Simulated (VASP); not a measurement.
A run of VASP 6.6.1 is set up as follows.

File POSCAR:

```
RuBrCl
1.0
    3.5244035084      0.0000000000      0.0000000000
   -1.7622017542      3.0522229715      0.0000000000
    0.0000000000      0.0000000000     30.4143633616
Ru Cl Br
1 1 1
Direct
    0.3333333333      0.6666666667      0.2900895818
    0.6666666667      0.3333333333      0.3493763032
    0.6666666667      0.3333333333      0.2482725720
```

INCAR.step1

```
PREC = Accurate
ENCUT = 520
ISMEAR = 0
SIGMA = 0.01
LREAL = F
LASPH = T
NELM = 100
LDIPOL = T
IDIPOL = 3
DIPOL = 0.5 0.5 0.296
NBANDS = 21
GGA = PE
ALGO = Normal
EDIFF = 1E-4
LWAVE = T
LCHARG = F
```

The input INCAR.step2:

```
PREC = Accurate
ENCUT = 520
EDIFF = 1E-6
ISMEAR = 0
SIGMA = 0.01
LREAL = F
LASPH = T
NELM = 100
ALGO = Normal
ISIF = 2
LWAVE = F
LCHARG = F
LDIPOL = T
IDIPOL = 3
DIPOL = 0.5 0.5 0.296
METAGGA = R2SCAN
LMIXTAU = T
NBANDS = 21
ISTART = 1
```

The input KPOINTS:

```
regular mesh
0
Gamma
  12 12 1
```

Potentials or basis: VASP PAW PBE potentials, release 64 (Ru_pv, Cl, Br).

Run with:

```console
$ cat potpaw_PBE.64/Ru_pv/POTCAR potpaw_PBE.64/Cl/POTCAR potpaw_PBE.64/Br/POTCAR > POTCAR
$ cp INCAR.step1 INCAR
$ mpirun -np 1 vasp_std > vasp.out
$ cp INCAR.step2 INCAR
$ mpirun -np 1 vasp_std > vasp.out
```

Task: Estimate the band gap on the k mesh.

Result: 0.62 eV (least direct gap 0.88 eV).

Task: What does it give for the largest force?

Result: 0.028 eV/Å.

Forces on the atoms (eV/Å):
```
Ru   0.000  0.000  0.019
Cl   0.000  0.000  0.008
Br   0.000  0.000 -0.028
```

Caveat: semilocal functionals underestimate gaps, and a narrow one can read as zero; the PAW data sets were made with another functional, which shifts forces and pressure a little.

Run time: the r2SCAN single point behind this (3 atoms in its input) took 15 min on one MPI rank of Intel Xeon Platinum 8259CL (Skylake/Cascade Lake). The host was shared with other jobs.
